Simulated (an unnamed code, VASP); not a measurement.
Given: the input of a run of the unnamed code on PbSe.

input.yaml

```yaml
crystal:
  lattice:
    - [0.0, 2.9981702236, 2.9981702236]
    - [2.9981702236, 0.0, 2.9981702236]
    - [2.9981702236, 2.9981702236, 0.0]
  atoms:
    - { symbol: Pb, position: [0.0, 0.0, 0.0] }
    - { symbol: Se, position: [0.5, 0.5, 0.5] }
hamiltonian:
  xc: b3lyp
  pseudopotentials: { kind: paw }
kpoints:
  mp_grid: { grid: [4, 4, 4] }
scf:
  occupations: { method: fermi_dirac, width: 0.05 }
output:
  forces: true
  stress: true
  eigenvalues: true
```

Potentials or basis: unnamed-code PAW.

The run is started by

```console
$ dft run input.yaml --threads 2 --pin off --max-ram 5632MiB --backend cpu --events-out ev --progress --plain --runs-dir out
```

Problem. Set up the same calculation for VASP 6.6.1. Potentials there: VASP PAW PBE potentials, release 64 (Pb_d, Se).

Solution. As run (the cutoff follows the program's own potentials):

POSCAR

```
PbSe
1.0
    0.0000000000      2.9981702236      2.9981702236
    2.9981702236      0.0000000000      2.9981702236
    2.9981702236      2.9981702236      0.0000000000
Pb Se
1 1
Direct
    0.0000000000      0.0000000000      0.0000000000
    0.5000000000      0.5000000000      0.5000000000
```

File INCAR.step1:

```
SYSTEM = PbSe
PREC = Accurate ; ENCUT = 520
EDIFF = 1E-5 ; ISMEAR = -1
SIGMA = 0.05 ; LREAL = .FALSE.
LASPH = .TRUE. ; NELM = 100
ALGO = Normal ; ISIF = 2
LWAVE = .TRUE. ; LCHARG = .FALSE.
GGA = PE ; NBANDS = 17
```

The input INCAR.step2:

```
SYSTEM = PbSe
PREC = Accurate ; ENCUT = 520
EDIFF = 1E-6 ; ISMEAR = -1
SIGMA = 0.05 ; LREAL = .FALSE.
LASPH = .TRUE. ; NELM = 100
ALGO = Normal ; ISIF = 2
LWAVE = .FALSE. ; LCHARG = .FALSE.
GGA = B3 ; LHFCALC = .TRUE.
AEXX = 0.2 ; AGGAX = 0.72
AGGAC = 0.81 ; ALDAC = 0.19
PRECFOCK = Normal ; ISTART = 1
NBANDS = 17
```

KPOINTS

```
regular mesh
0
G
  4 4 4
  0 0 0
```

Potentials or basis: VASP PAW PBE potentials, release 64 (Pb_d, Se).

Command:

```console
$ cat potpaw_PBE.64/Pb_d/POTCAR potpaw_PBE.64/Se/POTCAR > POTCAR
$ cp INCAR.step1 INCAR
$ mpirun -np 1 vasp_std > vasp.out
$ cp INCAR.step2 INCAR
$ mpirun -np 1 vasp_std > vasp.out
```

Both were run:

|  | VASP | unnamed code | unnamed code less VASP |
| --- | --- | --- | --- |
| gap on the k mesh at the Fermi level (eV) | 1.03 | 0.99 | -0.044 |
| least direct gap on the mesh (eV) | 1.03 | 0.99 | -0.044 |
| pressure (GPa) | 9.0 | 9.0 | -0.01 |

VASP's potentials were made for PBE, not for B3LYP. VASP's potentials hold 20 valence electrons a cell and the unnamed code's 30, so a difference there can come from the potentials and not from the codes.

The k mesh is coarse, so the values compare programs but aren't converged. Spin-orbit coupling is off throughout.

How long it took:

|  | unnamed code | VASP |
| --- | --- | --- |
| wall time | 11 s | not given |
| run on | 2 threads | 1 core |
| processor | Arm Neoverse V1 | Intel Xeon Platinum 8259CL (Skylake/Cascade Lake) |
| launch command | `dft run input.yaml --threads 2 --pin off --max-ram 5632MiB --backend cpu --events-out ev --progress --plain --runs-dir out` | `mpirun -np 1 vasp_std > vasp.out` |

Each time is that of a single run on a host shared with other jobs, which can slow it. A time includes anything else that the run computed. The unnamed code was a development build. These times show the scale of the cost.
